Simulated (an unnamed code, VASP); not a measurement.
## One calculation of Ni, two programs

```
Ni
1.0
     2.68575    0.00000    0.00000
    -1.34288    2.32593    0.00000
     0.00000    0.00000    7.31486
Ni
4
Cartesian
  0.0000 0.0000 1.8287
  0.0000 0.0000 5.4861
  0.0000 1.5506 5.4861
  1.3429 0.7753 1.8287
```

Alike in both runs: task relaxation of cell and atoms; functional r2SCAN; k mesh 9 × 9 × 4; occupations gaussian, width 0.1 eV; collinear spin.

|  | VASP | unnamed code |
| --- | --- | --- |
| version | VASP 6.6.1 | unnamed code |
| potentials or method | VASP PAW PBE potentials, release 64 (Ni), cutoff 600 eV | scalar-relativistic, plane waves, PAW |
| valence electrons in the cell | 40 | 72 |

|  | VASP | unnamed code | unnamed code less VASP |
| --- | --- | --- | --- |
| gap on the k mesh at the Fermi level, each at its own relaxed structure (eV) | none | none | - |
| net moment per atom (μB) | 0.00 | 0.82 | +0.822 |
| size of the moment on the site where the two differ most (μB) | 0.00 | 0.94 | +0.936 |
| relaxed volume (Å³/atom) | 13.37 | 13.64 | +0.267 |
| relaxed length of the cell vector where the two differ most in proportion (Å) | 3.796 | 3.846 | +0.0496 |

The net moments are unlike, so the other rows may belong to different states. VASP's potentials were made for PBE, not for r2SCAN. Site moments also hang on the region over which each program counts them. A gap of «none» marks a metal or a gap that the smearing closes. VASP's potentials hold 40 valence electrons a cell and the unnamed code's 72, so a difference there can come from the potentials and not from the codes. The unnamed code's warnings: cell relax basis refresh.

Noted on VASP's run: the volume moved by over 15 %.
